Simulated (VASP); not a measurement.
A run of VASP 6.6.1:

Contents of INCAR:

```
PREC = Accurate
ENCUT = 1330
EDIFF = 1E-6
ISMEAR = 0
SIGMA = 0.1
LREAL = F
LASPH = T
NELM = 120
ALGO = Normal
ISIF = 2
LWAVE = F
LCHARG = F
GGA = PE
NBANDS = 40
GGA_COMPAT = F
```

KPOINTS

```
Automatic mesh
0
Gamma
  4 4 4
```

Contents of POSCAR:

```
MgGaC4N4
1.0
    6.0330575200      0.0000000000      0.0000000000
    0.0000000000      6.0330575200      0.0000000000
    0.0000000000      0.0000000000      6.0330575200
Mg Ga C N
1 1 4 4
Direct
    0.0000000000      0.0000000000      0.0000000000
    0.5000000000      0.5000000000      0.5000000000
    0.2068536058      0.2068536058      0.2068536058
    0.2068536058      0.7931463942      0.7931463942
    0.7931463942      0.2068536058      0.7931463942
    0.7931463942      0.7931463942      0.2068536058
    0.3195619084      0.3195619084      0.3195619084
    0.3195619084      0.6804380916      0.6804380916
    0.6804380916      0.3195619084      0.6804380916
    0.6804380916      0.6804380916      0.3195619084
```

Potentials or basis: VASP PAW PBE potentials, release 64 (Mg_sv, Ga_d, C_h, N_h).

Run with:

```sh
$ cat potpaw_PBE.64/Mg_sv/POTCAR potpaw_PBE.64/Ga_d/POTCAR potpaw_PBE.64/C_h/POTCAR potpaw_PBE.64/N_h/POTCAR > POTCAR
$ mpirun -np 1 vasp_std > vasp.out
```

Hardware: 1 thread of AMD EPYC 7571 (shared host).

**Question.** How long does it take, and how much memory?

**Answer.** It took 12 min on 1 thread of AMD EPYC 7571, on a shared host, peak memory 0.91 GiB. Counts: scf iterations 15, k points 10.
